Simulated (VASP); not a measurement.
**Ga6GeTe: single point with PBE**

Crystal: Ga6GeTe.

```
Ga Ge Te
1.0
     6.01167    0.00000    0.00000
    -3.00584    5.20626    0.00000
     0.00000    0.00000    5.44195
Ga Ge Te
6 1 1
Direct
  0.66885 0.83443 0.50000
  0.16557 0.83443 0.50000
  0.16557 0.33115 0.50000
  0.33409 0.16704 0.00000
  0.83296 0.16704 0.00000
  0.83296 0.66591 0.00000
  0.33333 0.66667 0.00000
  0.66667 0.33333 0.50000
```

The cell was generated, and may not be a known phase.

```yaml
Program: VASP 6.6.1
Task: single point
Functional: PBE
Potentials_or_basis: VASP PAW PBE potentials, release 64 (Ga_d, Ge_d, Te)
Cutoff: 500 eV
k_mesh: 3 × 3 × 4
Occupations: gaussian, width 0.1 eV
Spin: no spin polarisation
Dipole_correction: no
Further_INCAR_settings: ALGO = Normal; EDIFF = 1e-06; NBANDS = 59
```

| Property | Result |
| --- | --- |
| Pressure | 0.2 GPa |
| Largest force | 0.486 eV/Å |
| Band gap on the k mesh | zero (bands 49 and 50 overlap by 3.68 eV) |

Forces in eV/Å, atoms in the order of the input:
```
Ga  -0.053 -0.030  0.000
Ga   0.053 -0.030  0.000
Ga   0.000  0.061  0.000
Ga  -0.421 -0.243  0.000
Ga   0.421 -0.243  0.000
Ga   0.000  0.486  0.000
Ge   0.000  0.000  0.000
Te   0.000  0.000  0.000
```

Stress tensor (GPa, compression positive):
```
0.20 0.00 0.00
0.00 0.20 0.00
0.00 0.00 0.31
```

Levels at points of the mesh, in eV from the Fermi level:
```csv
k point,band 45,band 46,band 47,band 48,band 49,band 50,band 51,band 52,band 53,band 54
"(0.00, 0.00, 0.00)",-2.21,-1.86,-1.86,-1.16,-1.01,-1.01,-0.75,0.86,0.86,1.92
"(0.00, 0.00, 0.50)",-3.94,-3.42,-3.24,-3.24,-3.07,0.13,0.95,3.34,4.16,4.30
```

Wall time 3.3 min on 1 thread of Intel Xeon 8481C, with other jobs on the host, peak memory 0.32 GiB.

Caveat: the k points lie up to 0.40 Å⁻¹ apart, too coarse for converged energies and pressures of a metal; spin-orbit coupling is left out, which moves the levels of the heavy elements.
